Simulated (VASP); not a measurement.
# BP in VASP: further runs

Runs on BP. Level: PBE+D3(BJ). Tasks: single point.

All numbers are computed with VASP 6.6.1; they aren't measurements. Logs are shortened: lines on timing, memory, paths and dates and some standing lists are left out, and cuts for length are marked.

### Step 1. The cell of the first run

The cell holds a slab with vacuum, 4 atoms: a = 3.206 Å, b = 3.206 Å, c = 17.500 Å, α = 90.00°, β = 90.00°, γ = 120.00°.

### Step 2. Single point, PBE+D3(BJ) (layers slid over each other)

Contents of INCAR:

```
SYSTEM = BP
  ALGO = Normal
  DIPOL = 0.5 0.5 0.365
  EDIFF = 1E-6
  ENCUT = 420
  GGA = PE
  GGA_COMPAT = .False.
  IDIPOL = 3
  ISIF = 2
  ISMEAR = 0
  IVDW = 12
  LASPH = .True.
  LCHARG = .False.
  LDIPOL = .True.
  LREAL = .False.
  LWAVE = .False.
  NBANDS = 16
  NELM = 120
  NELMDL = -8
  PREC = Accurate
  SIGMA = 0.05
```

Contents of KPOINTS:

```
k-points
0
Gamma
  9 9 1
  0 0 0
```

Contents of POSCAR:

```
BP
1.0
    3.2059829824      0.0000000000      0.0000000000
   -1.6029914912      2.7764627069      0.0000000000
    0.0000000000      0.0000000000     17.5000000000
B P
2 2
Direct
    0.3333333333      0.6666666667      0.2571428571
    0.6666666667      0.3333333333      0.4731428571
    0.6666666667      0.3333333333      0.2571428571
    0.3333333333      0.6666666667      0.4731428571
```

Potentials or basis: VASP PAW PBE potentials, release 64 (B, P).

The run is started by

```
cat potpaw_PBE.64/B/POTCAR potpaw_PBE.64/P/POTCAR > POTCAR
mpirun -np 1 vasp_std > vasp.out
```

OUTCAR:

```text
SYSTEM = BP
   EDIFF = 1E-6
   ENCUT = 420
   GGA = PE
   ISIF = 2
   ISMEAR = 0
   IVDW = 12
   LASPH = .True.
   LREAL = .False.
   NELM = 120
   NELMDL = -8
   PREC = Accurate
 IVDW          = 12

 ion  position               nearest neighbor table
   1  0.333  0.667  0.257-   3 1.85   3 1.85   3 1.85
   2  0.667  0.333  0.473-   4 1.85   4 1.85   4 1.85
   3  0.667  0.333  0.257-   1 1.85   1 1.85   1 1.85
   4  0.333  0.667  0.473-   2 1.85   2 1.85   2 1.85

  LATTYP: Found a hexagonal cell.
 ALAT       =     3.2059829824
 C/A-ratio  =     5.4585442581

  Lattice vectors:

 A1 = (   3.2059829824,   0.0000000000,   0.0000000000)
 A2 = (  -1.6029914912,   2.7764627069,   0.0000000000)
 A3 = (   0.0000000000,   0.0000000000,  17.5000000000)

Analysis of symmetry for initial positions (statically):
=====================================================================
 Subroutine PRICEL returns:
 Original cell was already a primitive cell.

 Routine SETGRP: Setting up the symmetry group for a
 hexagonal supercell.

 Subroutine GETGRP returns: Found 12 space group operations
 (whereof  6 operations were pure point group operations)
 out of a pool of 24 trial point group operations.

The static configuration has the point symmetry C_3v.
 The point group associated with its full space group is D_3d.

Analysis of symmetry for dynamics (positions and initial velocities):
=====================================================================
 Subroutine PRICEL returns:
 Original cell was already a primitive cell.

 Routine SETGRP: Setting up the symmetry group for a
 hexagonal supercell.

 Subroutine GETGRP returns: Found 12 space group operations
 (whereof  6 operations were pure point group operations)
 out of a pool of 24 trial point group operations.

The dynamic configuration has the point symmetry C_3v.
 The point group associated with its full space group is D_3d.

 Subroutine INISYM returns: Found 12 space group operations
 (whereof  6 operations are pure point group operations),
 and found     1 'primitive' translations

----------------------------------------------------------------------------------------

                                     Primitive cell

  volume of cell :     155.7726

  direct lattice vectors                    reciprocal lattice vectors
     3.205982982  0.000000000  0.000000000     0.311916815  0.180085257  0.000000000
    -1.602991491  2.776462707  0.000000000     0.000000000  0.360170514  0.000000000
     0.000000000  0.000000000 17.500000000     0.000000000  0.000000000  0.057142857

  length of vectors
     3.205982982  3.205982982 17.500000000     0.360170514  0.360170514  0.057142857

  position of ions in fractional coordinates (direct lattice)
     0.333333333  0.666666667  0.257142857
     0.666666667  0.333333333  0.473142857
     0.666666667  0.333333333  0.257142857
     0.333333333  0.666666667  0.473142857

  ion indices of the primitive-cell ions
   primitive index   ion index
                 1           1
                 2           2
                 3           3
                 4           4

----------------------------------------------------------------------------------------

 KPOINTS: k-points

Automatic generation of k-mesh.
 Grid dimensions read from file:
 generate k-points for:    9    9    1

 Generating k-lattice:

  Cartesian coordinates                     Fractional coordinates (reciprocal lattice)
     0.034657424  0.020009473  0.000000000     0.111111111 -0.000000000  0.000000000
     0.000000000  0.040018946  0.000000000     0.000000000  0.111111111  0.000000000
     0.000000000  0.000000000  0.057142857     0.000000000  0.000000000  1.000000000

  Length of vectors
     0.040018946  0.040018946  0.057142857

  Shift w.r.t. Gamma in fractional coordinates (k-lattice)
     0.000000000  0.000000000  0.000000000

 Subroutine IBZKPT returns following result:
 ===========================================

 Found     12 irreducible k-points:

 Following reciprocal coordinates:
            Coordinates               Weight
  0.000000  0.000000  0.000000      1.000000
  0.111111 -0.000000  0.000000      6.000000
  0.222222 -0.000000  0.000000      6.000000
  0.333333 -0.000000  0.000000      6.000000
  0.444444 -0.000000  0.000000      6.000000
  0.111111  0.111111  0.000000      6.000000
  0.222222  0.111111  0.000000     12.000000
  0.333333  0.111111  0.000000     12.000000
  0.444444  0.111111  0.000000      6.000000
  0.222222  0.222222  0.000000      6.000000
  0.333333  0.222222  0.000000     12.000000
  0.333333  0.333333  0.000000      2.000000
   k-points           NKPTS =     12   k-points in BZ     NKDIM =     12   number of bands    NBANDS=     16
   number of dos      NEDOS =    301   number of ions     NIONS =      4
   total plane-waves  NPLWV =  69120
   dimension x,y,z NGX =    24 NGY =   24 NGZ =  120
   dimension x,y,z NGXF=    48 NGYF=   48 NGZF=  240
   ions per type =               2   2
   NGX,Y,Z   is equivalent  to a cutoff of  12.45, 12.45, 11.40 a.u.
   NGXF,Y,Z  is equivalent  to a cutoff of  24.89, 24.89, 22.80 a.u.
 SYSTEM =  BP
   PREC   = accura    normal or accurate (medium, high low for compatibility)
   ISTART =      0    job   : 0-new  1-cont  2-samecut
   ICHARG =      2    charge: 1-file 2-atom 10-const
   ISPIN  =      1    spin polarized calculation?
   LNONCOLLINEAR =      F non collinear calculations
   LSORBIT =      F    spin-orbit coupling
   LASPH  =      T    aspherical Exc in radial PAW
   ENCUT  =  420.0 eV  30.87 Ry    5.56 a.u.   5.36  5.36 29.24*2*pi/ulx,y,z
   NELM   =    120;   NELMIN=  2; NELMDL= -8     # of ELM steps
   EDIFF  = 0.1E-05   stopping-criterion for ELM
   LREAL  =      F    real-space projection
   EDIFFG = 0.1E-04   stopping-criterion for IOM
   NSW    =      0    number of steps for IOM
   IBRION =     -1    ionic relax: 0-MD 1-quasi-New 2-CG
   NFREE  =      0    steps in history (QN), initial steepest desc. (CG)
   ISIF   =      2    stress and relaxation
   ISYM   =      2    0-nonsym 1-usesym 2-fastsym
   POTIM  = 0.5000    time-step for ionic-motion
   TEBEG  =    0.0;   TEEND  =   0.0 temperature during run
   PSTRESS=    0.0 pullay stress
   NELECT =      16.0000    total number of electrons
   NUPDOWN=      -1.0000    fix difference up-down
   EMIN   =  10.00;   EMAX   =-10.00  energy-range for DOS
   EFERMI =   0.00;   METHOD = LEGACY
   ISMEAR =     0;   SIGMA  =   0.05  broadening in eV -4-tet -1-fermi 0-gaus
   EFERMI_NEDOS =   21; number of points for ismear=-14 and -15
   IALGO  =     38    algorithm
   IMIX   =      4    mixing-type and parameters
     AMIX     =   0.40;   BMIX     =  1.00
     AMIX_MAG =   1.60;   BMIX_MAG =  1.00
  volume/ion in A,a.u.               =      38.94       262.80
  Fermi-wavevector in a.u.,A,eV,Ry     =   0.766686  1.448827  7.997615  0.587808
  Thomas-Fermi vector in A             =   1.867079
   LORBIT       =      0    0 simple, 1 ext, 2 COOP (PROOUT), +10 PAW based schemes
   GGA     = PE    functional components
   LHFCALC =     F    Hartree Fock is set to
   AEXX    =    0.0000 exact exchange contribution
   IVDW    =    12    specifies the selected vdW correction
   LEPSILON=     F    determine dielectric tensor
   LRPA    =     F    only Hartree local field effects (RPA)
 non-spin polarized calculation
 Gauss-broadening in eV      SIGMA  =   0.05
  energy-cutoff  :      420.00
  volume of cell :      155.77
 maximum number of plane-waves:      3119
 NGX is ok and might be reduce to    24
   NGX = 11   NGY = 11   NGZ = 59

 dipolmoment           0.000000      0.000000      0.000127 electrons x Angstroem

 number of electron      16.0000002 magnetization

 dipolmoment           0.000000      0.000000     -0.000001 electrons x Angstroem

 Free energy of the ion-electron system (eV)
  ---------------------------------------------------
  ext. energy  EPLUGINS =         0.00000000
  ---------------------------------------------------
  free energy    TOTEN  =       -24.29171263 eV

  energy without entropy =      -24.29171263  energy(sigma->0) =      -24.29171263

 E-fermi :  -1.3627     XC(G=0):  -4.3768

 val. band max:       -1.6416027201   @ k =   0.3333   0.3333   0.0000
 cond. band min:      -0.4684089687   @ k =   0.4444   0.1111   0.0000
 fundamental gap:      1.1731937514
 Fermi energy:        -1.3626795249

 k-point     1 :       0.0000    0.0000    0.0000
  band No.  band energies     occupation
      1     -15.2512      2.00000
      2     -15.0913      2.00000
      3      -6.1556      2.00000
      4      -5.0821      2.00000
      5      -3.1247      2.00000
      6      -3.1247      2.00000
[... 8 lines left out ...]
     15       3.8498      0.00000
     16       4.0696      0.00000

 k-point     2 :       0.1111   -0.0000    0.0000
  band No.  band energies     occupation
      1     -15.0621      2.00000
      2     -14.9037      2.00000
      3      -5.9487      2.00000
      4      -4.8821      2.00000
      5      -4.0408      2.00000
      6      -3.9769      2.00000
[... 8 lines left out ...]
     15       4.1537      0.00000
     16       4.9334      0.00000

 k-point     3 :       0.2222   -0.0000    0.0000
  band No.  band energies     occupation
      1     -14.5045      2.00000
      2     -14.3513      2.00000
      3      -5.9537      2.00000
      4      -5.8659      2.00000
      5      -5.3342      2.00000
      6      -4.2907      2.00000
[... 8 lines left out ...]
     15       4.8711      0.00000
     16       5.8110      0.00000

 k-point     4 :       0.3333   -0.0000    0.0000
  band No.  band energies     occupation
      1     -13.6232      2.00000
      2     -13.4812      2.00000
      3      -7.9689      2.00000
      4      -7.8649      2.00000
      5      -4.7587      2.00000
      6      -4.6993      2.00000
[... 8 lines left out ...]
     15       6.0142      0.00000
     16       7.5228      0.00000

 k-point     5 :       0.4444   -0.0000    0.0000
  band No.  band energies     occupation
      1     -12.6338      2.00000
      2     -12.5242      2.00000
      3      -9.5515      2.00000
      4      -9.4571      2.00000
      5      -5.0860      2.00000
      6      -5.0249      2.00000
[... 8 lines left out ...]
     15       7.4764      0.00000
     16       7.6459      0.00000

 k-point     6 :       0.1111    0.1111    0.0000
  band No.  band energies     occupation
      1     -14.6884      2.00000
      2     -14.5334      2.00000
      3      -5.5406      2.00000
      4      -5.2566      2.00000
      5      -5.1733      2.00000
      6      -4.4851      2.00000
[... 8 lines left out ...]
     15       4.5488      0.00000
     16       4.6950      0.00000

 k-point     7 :       0.2222    0.1111    0.0000
  band No.  band energies     occupation
      1     -13.9642      2.00000
      2     -13.8170      2.00000
      3      -7.0182      2.00000
      4      -6.9219      2.00000
      5      -5.1027      2.00000
      6      -5.0309      2.00000
[... 8 lines left out ...]
     15       5.5021      0.00000
     16       5.7237      0.00000

 k-point     8 :       0.3333    0.1111    0.0000
  band No.  band energies     occupation
      1     -12.9831      2.00000
      2     -12.8546      2.00000
      3      -8.7939      2.00000
      4      -8.6916      2.00000
      5      -5.6626      2.00000
      6      -5.5857      2.00000
[... 8 lines left out ...]
     15       6.5183      0.00000
     16       7.0626      0.00000

 k-point     9 :       0.4444    0.1111    0.0000
  band No.  band energies     occupation
      1     -12.2931      2.00000
      2     -12.2086      2.00000
      3      -9.7389      2.00000
      4      -9.6631      2.00000
      5      -5.8508      2.00000
      6      -5.7725      2.00000
[... 8 lines left out ...]
     15       6.8601      0.00000
     16       7.3771      0.00000

 k-point    10 :       0.2222    0.2222    0.0000
  band No.  band energies     occupation
      1     -13.1186      2.00000
      2     -12.9850      2.00000
      3      -8.1485      2.00000
      4      -8.0514      2.00000
      5      -6.3923      2.00000
      6      -6.3025      2.00000
[... 8 lines left out ...]
     15       5.6839      0.00000
     16       6.0613      0.00000

 k-point    11 :       0.3333    0.2222    0.0000
  band No.  band energies     occupation
      1     -12.1915      2.00000
      2     -12.0987      2.00000
      3      -9.2800      2.00000
      4      -9.2013      2.00000
      5      -7.0693      2.00000
      6      -6.9715      2.00000
[... 8 lines left out ...]
     15       6.3906      0.00000
     16       6.9351      0.00000

 k-point    12 :       0.3333    0.3333    0.0000
  band No.  band energies     occupation
      1     -11.7185      2.00000
      2     -11.7185      2.00000
      3      -9.3766      2.00000
      4      -9.3766      2.00000
      5      -7.7950      2.00000
      6      -7.6864      2.00000
[... 8 lines left out ...]
     15       6.8938      0.00000
     16       7.5568      0.00000

------------------------ aborting loop because EDIFF is reached ----------------------------------------

 vacuum level on the upper side and lower side of the slab       (xc-potential included)        -0.113        -0.115

 Edisp (eV)   -0.68869

 E8    (eV) :    -0.2590

  FORCE on cell =-STRESS in cart. coord.  units (eV):
  Direction    XX          YY          ZZ          XY          YZ          ZX
  --------------------------------------------------------------------------------------
  -------------------------------------------------------------------------------------
  Total      -0.31776    -0.31776     0.15121     0.00000     0.00000    -0.00000
  in kB      -3.26829    -3.26829     1.55527     0.00000     0.00000    -0.00000
  external pressure =       -1.66 kB  Pullay stress =        0.00 kB

 VOLUME and BASIS-vectors are now :
 -----------------------------------------------------------------------------
  energy-cutoff  :      420.00
  volume of cell :      155.77
      direct lattice vectors                 reciprocal lattice vectors
     3.205982982  0.000000000  0.000000000     0.311916815  0.180085257  0.000000000
    -1.602991491  2.776462707  0.000000000     0.000000000  0.360170514  0.000000000
     0.000000000  0.000000000 17.500000000     0.000000000  0.000000000  0.057142857

 POSITION                                       TOTAL-FORCE (eV/Angst)
 -----------------------------------------------------------------------------------
     -0.00000      1.85098      4.50000        -0.000000      0.000000     -0.014459
      1.60299      0.92549      8.28000         0.000000      0.000000      0.014459
      1.60299      0.92549      4.50000        -0.000000      0.000000     -0.030018
     -0.00000      1.85098      8.28000         0.000000     -0.000000      0.030018
 -----------------------------------------------------------------------------------
    total drift:                               -0.000000     -0.000000     -0.000011

  FREE ENERGIE OF THE ION-ELECTRON SYSTEM (eV)
  ---------------------------------------------------
  free  energy   TOTEN  =       -24.9804031147 eV

  energy  without entropy=      -24.9804031147  energy(sigma->0) =      -24.98040311

 vacuum level on the upper side and lower side of the slab         3.599         3.598
```

Run time: 31 s. Hardware: 1 thread of Intel Xeon 8481C, shared host; peak memory 0.25 GiB.

Results:

* Free energy: -24.9804 eV
* Largest force: 0.030 eV/Å
* Band gap on the k mesh: 1.17 eV (least direct gap 1.24 eV)
* Dispersion energy per atom: -0.172 eV

Forces on the atoms (eV/Å):
```
B    0.000  0.000 -0.014
B    0.000  0.000  0.014
P    0.000  0.000 -0.030
P    0.000  0.000  0.030
```

Caveat: the cell differs from its parent crystal (layers slid over each other).

### Step 3. Single point, PBE+D3(BJ) (layers slid over each other)

Contents of INCAR:

```
SYSTEM = BP
PREC = Accurate
ENCUT = 420
EDIFF = 1E-6
ISMEAR = 0
SIGMA = 0.05
LREAL = .False.
LASPH = .True.
NELM = 120
ALGO = Normal
ISIF = 2
LWAVE = .False.
LCHARG = .False.
LDIPOL = .True.
IDIPOL = 3
DIPOL = 0.5 0.5 0.377
GGA = PE
IVDW = 12
NBANDS = 16
GGA_COMPAT = .False.
NELMDL = -8
```

Contents of KPOINTS:

```
regular mesh
0
Gamma
  9 9 1
  0 0 0
```

Contents of POSCAR:

```
BP
1.0
    3.2059829824      0.0000000000      0.0000000000
   -1.6029914912      2.7764627069      0.0000000000
    0.0000000000      0.0000000000     17.5000000000
B P
2 2
Direct
    0.3333333333      0.6666666667      0.2571428571
    1.0000000000      0.0000000000      0.4960000000
    0.6666666667      0.3333333333      0.2571428571
    0.6666666667      0.3333333333      0.4960000000
```

Potentials or basis: VASP PAW PBE potentials, release 64 (B, P).

The run is started by

```
cat potpaw_PBE.64/B/POTCAR potpaw_PBE.64/P/POTCAR > POTCAR
mpirun -np 1 vasp_std > vasp.out
```

Wall time 34 s (1 thread of Intel Xeon 8481C, shared host); peak memory 0.25 GiB.

The run converged. Its results:

```yaml
Free_energy: -24.9765 eV
Largest_force: 0.051 eV/Å
Band_gap_on_the_k_mesh: 0.63 eV
Dispersion_energy_per_atom: -0.161 eV
```

Forces on the atoms (eV/Å):
```
B    0.000  0.000  0.013
B    0.000  0.000 -0.013
P    0.000  0.000  0.051
P    0.000  0.000 -0.051
```

Levels at points of the mesh, in eV from the valence-band top:
```csv
k point,band 4,band 5,band 6,band 7,band 8,band 9,band 10,band 11,band 12,band 13
"(0.00, 0.00, 0.00)",-4.10,-1.90,-1.90,-1.89,-1.89,3.37,4.25,4.43,4.43,4.43
```

Caveat: the cell differs from its parent crystal (layers slid over each other); semilocal functionals underestimate gaps, and a narrow one can read as zero.
